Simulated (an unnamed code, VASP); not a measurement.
## IrO in VASP and in the unnamed code

```
CELL_PARAMETERS angstrom
3.22305 0.00000 0.00000
-1.61152 2.79124 0.00000
0.00000 0.00000 5.33887
ATOMIC_POSITIONS crystal
Ir 0.00000 0.00000 0.00000
Ir 0.00000 0.00000 0.50000
O 0.33333 0.66667 0.25000
O 0.66667 0.33333 0.75000
```

Alike in both runs: functional PBE; k mesh 18 × 18 × 8; occupations gaussian, width 0.1 eV; no spin polarisation.

The unnamed code relaxed the structure, and its values are those at the end. VASP's run is a single point on that final structure, the one shown.

```csv
,VASP,unnamed code
version,VASP 6.6.1,unnamed code
potentials or method,"VASP PAW PBE potentials, release 64 (Ir_sv_GW, O)","scalar-relativistic, plane waves, PAW"
plane-wave cutoff (eV),700,420
valence electrons in the cell,46,46
```

```csv
,VASP,unnamed code,unnamed code less VASP
gap on the k mesh at the Fermi level (eV),none,none,-
pressure (GPa),-0.6,0.0,+0.56
```

A gap of «none» marks a metal or a gap that the smearing closes. With one functional, cell and mesh, what is left measures potentials, basis and numerics.

Spin-orbit coupling is off throughout.

Cost of the runs:

|  | VASP | unnamed code |
| --- | --- | --- |
| wall time | not given | 35 s |
| run on | 1 core | 1 thread |
| processor | Intel Xeon 6975P-C (Granite Rapids) | Intel Xeon 6975P-C (Granite Rapids) |
| launch command | `mpirun -np 1 vasp_std > vasp.out` | `dft run input.yaml --threads 1 --pin off --max-ram 2560MiB --backend cpu --events-out ev --progress --plain --runs-dir out` |

Each time is that of a single run on a shared host, so it is rough. The unnamed code's time covers its whole relaxation, of 6 steps. The unnamed code was a development build.
